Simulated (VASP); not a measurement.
ZnS:

```xyz
2
Lattice="0.0000 2.7020 2.7020 2.7020 0.0000 2.7020 2.7020 2.7020 0.0000" Properties=species:S:1:pos:R:3 pbc="T T T"
Zn    4.0530    4.0530    4.0530
S     0.0000    0.0000    0.0000
```

* Program: VASP 6.6.1
* Task: relaxation of cell and atoms
* Functional: PBEsol
* Potentials or basis: VASP PAW PBE potentials, release 64 (Zn, S)
* Cutoff: 600 eV
* k mesh: 16 × 16 × 16
* Occupations: fermi-dirac, width 0.08 eV
* Spin: no spin polarisation

At the start: pressure -1.7 GPa; volume 19.73 Å³/atom.

**Question.** Where does the relaxation end?

**Answer.** Over 6 steps the energy falls by 2.7 meV/atom and the volume is 19.27 Å³/atom (-2.3 %); space group F-43m (No. 216, to 0.1 Å) before and after.

The path:
```csv
step,energy change (eV),largest force (eV/Å),pressure (GPa),volume (Å³)
1,0.0000,0.0000,-1.73,39.45
2,-0.0049,0.0000,0.60,38.25
3,-0.0054,0.0000,-0.03,38.51
4,-0.0053,0.0000,0.09,38.49
5,-0.0053,0.0000,-0.04,38.55
6,-0.0053,0.0000,0.01,38.54
```

Final structure:
```yaml
crystal:
  lattice:
    - [0.00000, 2.68088, 2.68088]
    - [2.68088, 0.00000, 2.68088]
    - [2.68088, 2.68088, 0.00000]
  atoms:
    - { symbol: Zn, position: [0.75000, 0.75000, 0.75000] }
    - { symbol: S, position: [0.00000, 0.00000, 0.00000] }
```

Caveat: the PAW data sets were made with another functional, which shifts forces and pressure a little.

Cost: the PBEsol cell relaxation behind this (2 atoms in its input) took 7.5 min of wall time on one MPI rank of virtual AMD Turin. The command was `mpirun -np 1 vasp_std > vasp.out`. The host was shared with other jobs, which can slow a run.
